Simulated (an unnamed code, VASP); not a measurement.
## One calculation of Ca, two programs

File POSCAR:

```
Ca
1.0
   -2.6070705717      2.1472310336      1.9160000425
    2.1472310336     -2.6070705717      1.9160000425
    4.9116559766      4.9116559766     -2.7581969987
Ca
2
Direct
    0.9579646699      0.0420353301      1.0000000000
    0.7920353301      0.2079646699      0.5000000000
```

The input INCAR.step1:

```
SYSTEM = Ca
ALGO = Normal
EDIFF = 1E-4
ENCUT = 520
GGA = PE
ISMEAR = -1
LASPH = .True.
LCHARG = .False.
LREAL = .False.
LWAVE = .True.
NBANDS = 17
NELM = 80
PREC = Accurate
SIGMA = 0.1
```

INCAR.step2

```
SYSTEM = Ca
ALGO = Normal
EDIFF = 1E-6
ENCUT = 520
ISIF = 2
ISMEAR = -1
ISTART = 1
LASPH = .True.
LCHARG = .False.
LMIXTAU = .True.
LREAL = .False.
LWAVE = .False.
METAGGA = R2SCAN
NBANDS = 17
NELM = 80
PREC = Accurate
SIGMA = 0.1
```

KPOINTS

```
k-points
0
Gamma
  12 12 6
  0 0 0
```

Input for the unnamed code:

```yaml
crystal:
  lattice:
    - [-2.6070705717, 2.1472310336, 1.9160000425]
    - [2.1472310336, -2.6070705717, 1.9160000425]
    - [4.9116559766, 4.9116559766, -2.7581969987]
  atoms:
    - { symbol: Ca, position: [0.9579646699, 0.0420353301, 1.0] }
    - { symbol: Ca, position: [0.7920353301, 0.2079646699, 0.5] }
hamiltonian:
  xc: r2scan
  pseudopotentials:
    kind: paw
    paw:
      Ca: "pseudopotentials/Ca.paw"
basis:
  ecutwfc: 500
  fft_grid_basis: typed
kpoints:
  mp_grid: { grid: [12, 12, 6], shift: [0, 0, 0] }
magnetization:
  spin_polarized: false
scf:
  occupations: { method: fermi_dirac, width: 0.1 }
  lower_state_search: "off"
output:
  stress: true
```

Alike in both runs: task single point; functional r2SCAN; k mesh 12 × 12 × 6; occupations fermi-dirac, width 0.1 eV; no spin polarisation.

```csv
,VASP,unnamed code
version,VASP 6.6.1,unnamed code
potentials or method,"VASP PAW PBE potentials, release 64 (Ca_sv)","plane waves (500 eV) with PAW, scalar-relativistic"
plane-wave cutoff (eV),520,500
valence electrons in the cell,20,20
```

|  | VASP | unnamed code | unnamed code less VASP |
| --- | --- | --- | --- |
| pressure (GPa) | 0.9 | 0.8 | -0.09 |

VASP's potentials were made for PBE, not for r2SCAN. With one functional, cell and mesh, what is left measures potentials, basis and numerics.

Time and hardware:

|  | unnamed code | VASP |
| --- | --- | --- |
| wall time | 56 s | not given |
| run on | 1 thread | 1 core |
| processor | Intel Xeon Platinum 8259CL (Skylake/Cascade Lake) | Intel Xeon 6975P-C (Granite Rapids) |
| launch command | `dft run input.yaml --threads 1 --pin off --max-ram 3584MiB --backend cpu --events-out ev --progress --plain --runs-dir out` | `mpirun -np 1 vasp_std > vasp.out` |

Each time is that of a single run on a host shared with other jobs, which can slow it. A run may also have computed things that aren't shown. The unnamed code was a development build. These times show the scale of the cost.
